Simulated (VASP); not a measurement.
Input of a VASP 6.6.1 run:

POSCAR

```
RbBr
1.0
    0.0000000000      6.9216522145      6.9216522145
    6.9216522145      0.0000000000      6.9216522145
    6.9216522145      6.9216522145      0.0000000000
Rb Br
8 8
Direct
    0.0021708690     -0.0014781153     -0.0043758338
    0.0015732515      0.0063463894      0.4935755791
   -0.0025379778      0.4938484186      0.0122074900
   -0.0042440734      0.4941928450      0.5023283303
    0.4971531209     -0.0008398284      0.0003705763
    0.4984408914     -0.0061584285      0.5004811557
    0.5035395296      0.5050266023     -0.0050646145
    0.4969296193      0.5082611624      0.4957686248
    0.2444902528      0.2538214064      0.2524996122
    0.2551635715      0.2491576356      0.7521992349
    0.2490947171      0.7509026514      0.2504750233
    0.2430592361      0.7583041357      0.7481010804
    0.7504357831      0.2558777074      0.2546035896
    0.7507978354      0.2430212394      0.7470904836
    0.7559525295      0.7432207428      0.2570056173
    0.7584666691      0.7465510170      0.7430619656
```

File INCAR.step1:

```
PREC = Accurate ; ENCUT = 440
ISMEAR = -1 ; SIGMA = 0.02
LREAL = F ; LASPH = T
NELM = 120 ; NBANDS = 78
GGA = PE ; ALGO = Normal
EDIFF = 1E-5 ; LWAVE = T
LCHARG = F ; GGA_COMPAT = F
```

INCAR.step2

```
PREC = Accurate ; ENCUT = 440
EDIFF = 1E-6 ; ISMEAR = -1
SIGMA = 0.02 ; LREAL = F
LASPH = T ; NELM = 120
ALGO = Normal ; ISIF = 2
LWAVE = F ; LCHARG = F
METAGGA = R2SCAN ; LMIXTAU = T
NBANDS = 78 ; ISTART = 1
GGA_COMPAT = F
```

The input KPOINTS:

```
Automatic mesh
0
Gamma
  2 2 2
```

Potentials or basis: VASP PAW PBE potentials, release 64 (Rb_sv, Br).

Launch:

```sh
$ cat potpaw_PBE.64/Rb_sv/POTCAR potpaw_PBE.64/Br/POTCAR > POTCAR
$ cp INCAR.step1 INCAR
$ mpirun -np 1 vasp_std > vasp.out
$ cp INCAR.step2 INCAR
$ mpirun -np 1 vasp_std > vasp.out
```

Task: What does it give for the band gap on the k mesh?

Result: 4.88 eV.

Task: Predict the pressure.

Result: 0.1 GPa.

Task: Predict the largest force.

Result: 0.205 eV/Å.

Forces on the atoms (eV/Å):
```
Rb   0.119  0.018  0.004
Rb  -0.039  0.026 -0.119
Rb  -0.075 -0.128  0.141
Rb   0.040  0.132  0.090
Rb  -0.031  0.066  0.040
Rb   0.084  0.022  0.134
Rb  -0.022  0.009 -0.071
Rb   0.018  0.060 -0.090
Br  -0.101  0.089  0.098
Br  -0.016 -0.076 -0.044
Br  -0.042 -0.041 -0.015
Br  -0.071  0.087 -0.048
Br  -0.108 -0.114 -0.122
Br   0.133  0.002  0.006
Br   0.016 -0.160  0.030
Br   0.094  0.008 -0.033
```

Caveat: the PAW data sets were made with another functional, which shifts forces and pressure a little.

The r2SCAN single point behind this (16 atoms in its input) took 64 min on one MPI rank of virtual AMD Turin. The host was shared, so the time is rough.
